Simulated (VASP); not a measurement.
# SnGe2N2 (P6/mmm) in VASP: single point with PBE

Aim: the single point of SnGe2N2 with PBE.

All numbers are computed with VASP 6.6.1; they aren't measurements. Logs are shortened: lines on timing, memory, paths and dates and some standing lists are left out, and cuts for length are marked.

## (1) The cell of the first run

Symmetry: P6/mmm, No. 191, hexagonal system. The conventional cell has a = 3.853 Å, b = 3.853 Å, c = 8.341 Å, α = 90.00°, β = 90.00°, γ = 120.00°. Sn (site symmetry 6/mmm) has 6 N at 2.22 Å and 2 Ge at 2.97 Å within 3.0 Å. Within 3.2 Å of Ge (site symmetry 6mm) lie 1 Ge at 2.40 Å and 1 Sn at 2.97 Å. Within 2.9 Å of N (site symmetry -6m2) lie 3 N at 2.22 Å and 3 Sn at 2.22 Å.

The cell was generated, and may not be a known phase.

## (2) Single point, PBE

INCAR

```
PREC = Accurate
ENCUT = 600
EDIFF = 1E-6
ISMEAR = 0
SIGMA = 0.15
LREAL = False
LASPH = True
NELM = 120
ALGO = Normal
ISIF = 2
LWAVE = False
LCHARG = True
GGA = PE
LELF = True
LVHAR = True
NBANDS = 34
GGA_COMPAT = False
```

KPOINTS

```
Automatic mesh
0
Gamma
  3 3 2
```

POSCAR

```
SnGe2N2
1.0
    3.8531217314      0.0000000000      0.0000000000
   -1.9265608657      3.3369013032      0.0000000000
    0.0000000000      0.0000000000      8.3409447738
Sn Ge N
1 2 2
Direct
    0.0000000000      0.0000000000      0.0000000000
    0.0000000000      0.0000000000      0.6436618381
    0.0000000000      0.0000000000      0.3563381619
    0.3333333333      0.6666666667      0.0000000000
    0.6666666667      0.3333333333      0.0000000000
```

Potentials or basis: VASP PAW PBE potentials, release 64 (Sn_d, Ge_d, N).

Run with:

```bash
> cat potpaw_PBE.64/Sn_d/POTCAR potpaw_PBE.64/Ge_d/POTCAR potpaw_PBE.64/N/POTCAR > POTCAR
> mpirun -np 1 vasp_std > vasp.out
```

OUTCAR:

```text
PREC = Accurate
   ENCUT = 600
   EDIFF = 1E-6
   ISMEAR = 0
   LREAL = False
   LASPH = True
   NELM = 120
   ISIF = 2
   GGA = PE

 ion  position               nearest neighbor table
   1  0.000  0.000  0.000-   4 2.22   5 2.22   4 2.22   5 2.22   5 2.22   4 2.22   2 2.97   3 2.97

   2  0.000  0.000  0.644-   3 2.40   1 2.97
   3  0.000  0.000  0.356-   2 2.40   1 2.97
   4  0.333  0.667  0.000-   1 2.22   1 2.22   1 2.22
   5  0.667  0.333  0.000-   1 2.22   1 2.22   1 2.22

  LATTYP: Found a hexagonal cell.
 ALAT       =     3.8531217314
 C/A-ratio  =     2.1647239187

  Lattice vectors:

 A1 = (   3.8531217314,   0.0000000000,   0.0000000000)
 A2 = (  -1.9265608657,   3.3369013032,   0.0000000000)
 A3 = (   0.0000000000,   0.0000000000,   8.3409447738)

Analysis of symmetry for initial positions (statically):
=====================================================================
 Subroutine PRICEL returns:
 Original cell was already a primitive cell.

 Routine SETGRP: Setting up the symmetry group for a
 hexagonal supercell.

 Subroutine GETGRP returns: Found 24 space group operations
 (whereof 24 operations were pure point group operations)
 out of a pool of 24 trial point group operations.

The static configuration has the point symmetry D_6h.

Analysis of symmetry for dynamics (positions and initial velocities):
=====================================================================
 Subroutine PRICEL returns:
 Original cell was already a primitive cell.

 Routine SETGRP: Setting up the symmetry group for a
 hexagonal supercell.

 Subroutine GETGRP returns: Found 24 space group operations
 (whereof 24 operations were pure point group operations)
 out of a pool of 24 trial point group operations.

The dynamic configuration has the point symmetry D_6h.

 Subroutine INISYM returns: Found 24 space group operations
 (whereof 24 operations are pure point group operations),
 and found     1 'primitive' translations

----------------------------------------------------------------------------------------

                                     Primitive cell

  volume of cell :     107.2436

  direct lattice vectors                    reciprocal lattice vectors
     3.853121731  0.000000000  0.000000000     0.259529823  0.149839613  0.000000000
    -1.926560866  3.336901303  0.000000000     0.000000000  0.299679226  0.000000000
     0.000000000  0.000000000  8.340944774     0.000000000  0.000000000  0.119890495
[... 72 lines left out ...]
   LREAL  =      F    real-space projection
   EDIFFG = 0.1E-04   stopping-criterion for IOM
   NSW    =      0    number of steps for IOM
   IBRION =     -1    ionic relax: 0-MD 1-quasi-New 2-CG
   NFREE  =      0    steps in history (QN), initial steepest desc. (CG)
   ISIF   =      2    stress and relaxation
   ISYM   =      2    0-nonsym 1-usesym 2-fastsym
   POTIM  = 0.5000    time-step for ionic-motion
   TEBEG  =    0.0;   TEEND  =   0.0 temperature during run
   PSTRESS=    0.0 pullay stress
   NELECT =      52.0000    total number of electrons
   NUPDOWN=      -1.0000    fix difference up-down
   EMIN   =  10.00;   EMAX   =-10.00  energy-range for DOS
   EFERMI =   0.00;   METHOD = LEGACY
   ISMEAR =     0;   SIGMA  =   0.15  broadening in eV -4-tet -1-fermi 0-gaus
   EFERMI_NEDOS =   21; number of points for ismear=-14 and -15
   IALGO  =     38    algorithm
   IMIX   =      4    mixing-type and parameters
     AMIX     =   0.40;   BMIX     =  1.00
     AMIX_MAG =   1.60;   BMIX_MAG =  1.00
  volume/ion in A,a.u.               =      21.45       144.74
  Fermi-wavevector in a.u.,A,eV,Ry     =   1.286132  2.430437 22.505876  1.654135
  Thomas-Fermi vector in A             =   2.418225
   LORBIT       =      0    0 simple, 1 ext, 2 COOP (PROOUT), +10 PAW based schemes
   GGA     = PE    functional components
   LHFCALC =     F    Hartree Fock is set to
   AEXX    =    0.0000 exact exchange contribution
   IVDW    =     0    specifies the selected vdW correction
   LEPSILON=     F    determine dielectric tensor
   LRPA    =     F    only Hartree local field effects (RPA)
 non-spin polarized calculation
 Gauss-broadening in eV      SIGMA  =   0.15
  energy-cutoff  :      600.00
  volume of cell :      107.24
 maximum number of plane-waves:      3627
 NGX is ok and might be reduce to    32

 number of electron      51.9999999 magnetization

 Free energy of the ion-electron system (eV)
  ---------------------------------------------------
  ext. energy  EPLUGINS =         0.00000000
  ---------------------------------------------------
  free energy    TOTEN  =       -21.44966523 eV

  energy without entropy =      -21.40502006  energy(sigma->0) =      -21.42734264

 E-fermi :   3.6562     XC(G=0):  -9.4168

 val. band max:        3.5963838287   @ k =   0.3333   0.0000   0.5000
 cond. band min:       4.2876783272   @ k =   0.3333   0.0000   0.5000
 fundamental gap:      0.6912944985
 Fermi energy:         3.6561841220

 k-point     1 :       0.0000    0.0000    0.0000
  band No.  band energies     occupation
      1     -21.2705      2.00000
      2     -21.2705      2.00000
      3     -21.2573      2.00000
      4     -21.2573      2.00000
      5     -21.2448      2.00000
      6     -21.1766      2.00000
[... 211 lines left out ...]
     33      10.9670      0.00000
     34      11.1269      0.00000

------------------------ aborting loop because EDIFF is reached ----------------------------------------

  FORCE on cell =-STRESS in cart. coord.  units (eV):
  Direction    XX          YY          ZZ          XY          YZ          ZX
  --------------------------------------------------------------------------------------
  -------------------------------------------------------------------------------------
  Total        0.1348217      0.1348217      0.3193937      0.0000000      0.0000000      0.0000000
  in kB        2.0141834      2.0141834      4.7716167      0.0000000      0.0000000      0.0000000
  external PRESSURE =       2.9333278 kB  Pullay stress =       0.0000000 kB

 VOLUME and BASIS-vectors are now :
 -----------------------------------------------------------------------------
  energy-cutoff  :      600.00
  volume of cell :      107.24
      direct lattice vectors                 reciprocal lattice vectors
     3.853121731  0.000000000  0.000000000     0.259529823  0.149839613  0.000000000
    -1.926560866  3.336901303  0.000000000     0.000000000  0.299679226  0.000000000
     0.000000000  0.000000000  8.340944774     0.000000000  0.000000000  0.119890495

 POSITION                                       TOTAL-FORCE (eV/Angst)
 -----------------------------------------------------------------------------------
      0.00000      0.00000      0.00000        -0.000000      0.000000      0.000000
      0.00000      0.00000      5.36875        -0.000000      0.000000      0.020506
      0.00000      0.00000      2.97220        -0.000000      0.000000     -0.020506
     -0.00000      2.22460      0.00000         0.000000     -0.000000      0.000000
      1.92656      1.11230      0.00000        -0.000000      0.000000      0.000000
 -----------------------------------------------------------------------------------
    total drift:                               -0.000000      0.000000     -0.000000

  FREE ENERGIE OF THE ION-ELECTRON SYSTEM (eV)
  ---------------------------------------------------
  free  energy   TOTEN  =       -21.4496652311 eV

  energy  without entropy=      -21.4050200578  energy(sigma->0) =      -21.42734264
```

OSZICAR:

```text
N       E                     dE             d eps       ncg     rms          rms(c)
DAV:   1     0.543513452995E+03    0.54351E+03   -0.28121E+04   464   0.345E+03
DAV:   2     0.841685770386E+02   -0.45934E+03   -0.44460E+03   416   0.810E+02
DAV:   3    -0.170033364887E+02   -0.10117E+03   -0.98725E+02   476   0.229E+02
DAV:   4    -0.254494087583E+02   -0.84461E+01   -0.82235E+01   486   0.715E+01
DAV:   5    -0.257230409370E+02   -0.27363E+00   -0.27244E+00   494   0.130E+01    0.146E+01
DAV:   6    -0.327522150879E+02   -0.70292E+01   -0.13617E+02   558   0.391E+01    0.201E+01
DAV:   7    -0.214280827607E+02    0.11324E+02   -0.47412E+01   508   0.170E+01    0.380E+00
DAV:   8    -0.215107377905E+02   -0.82655E-01   -0.18247E+00   448   0.530E+00    0.220E+00
DAV:   9    -0.214543222160E+02    0.56416E-01   -0.97908E-02   478   0.184E+00    0.634E-01
DAV:  10    -0.214502118294E+02    0.41104E-02   -0.17341E-02   478   0.694E-01    0.283E-01
DAV:  11    -0.214496105761E+02    0.60125E-03   -0.26368E-03   450   0.445E-01    0.607E-02
DAV:  12    -0.214496534971E+02   -0.42921E-04   -0.38280E-04   484   0.133E-01    0.321E-02
DAV:  13    -0.214496656937E+02   -0.12197E-04   -0.65613E-05   540   0.440E-02    0.102E-02
DAV:  14    -0.214496652311E+02    0.46257E-06   -0.48513E-06   422   0.208E-02
   1 F= -.21449665E+02 E0= -.21427343E+02  d E =-.446452E-01
```

stdout:

```text
POSCAR found type information on POSCAR SnGeN
 POSCAR found :  3 types and       5 ions
 scaLAPACK will be used
 LDA part: xc-table for (Slater+PW92), standard interpolation
 POSCAR, INCAR and KPOINTS ok, starting setup
 FFT: planning ... GRIDC
 FFT: planning ... GRID_SOFT
 FFT: planning ... GRID
 WAVECAR not read
 entering main loop
```

Wall time 36 s (1 thread of Intel Xeon 8481C, shared host); peak memory 0.26 GiB.

What came out:

| Quantity | Value |
| --- | --- |
| Free energy | -21.4497 eV |
| Pressure | 0.3 GPa |
| Largest force | 0.021 eV/Å |
| Band gap on the k mesh | zero (bands 26 and 27 overlap by 1.65 eV) |

Forces on the atoms (eV/Å):
```
Sn   0.000  0.000  0.000
Ge   0.000  0.000  0.021
Ge   0.000  0.000 -0.021
N    0.000  0.000  0.000
N    0.000  0.000  0.000
```

Levels at points of the mesh, in eV from the Fermi level:
```
           k point  band 24  band 25  band 26  band 27  band 28  band 29
(0.00, 0.00, 0.00)    -1.88    -1.88     0.78     1.12     1.95     1.95
(0.00, 0.00, 0.50)    -1.88    -0.87    -0.59     0.78     1.91     1.91
```

Caveat: the k points lie up to 0.63 Å⁻¹ apart, too coarse for converged energies and pressures of a metal; spin-orbit coupling is left out, which moves the levels of the heavy elements.

The gap in the log of VASP goes by the Fermi energy; the results here count the filled bands.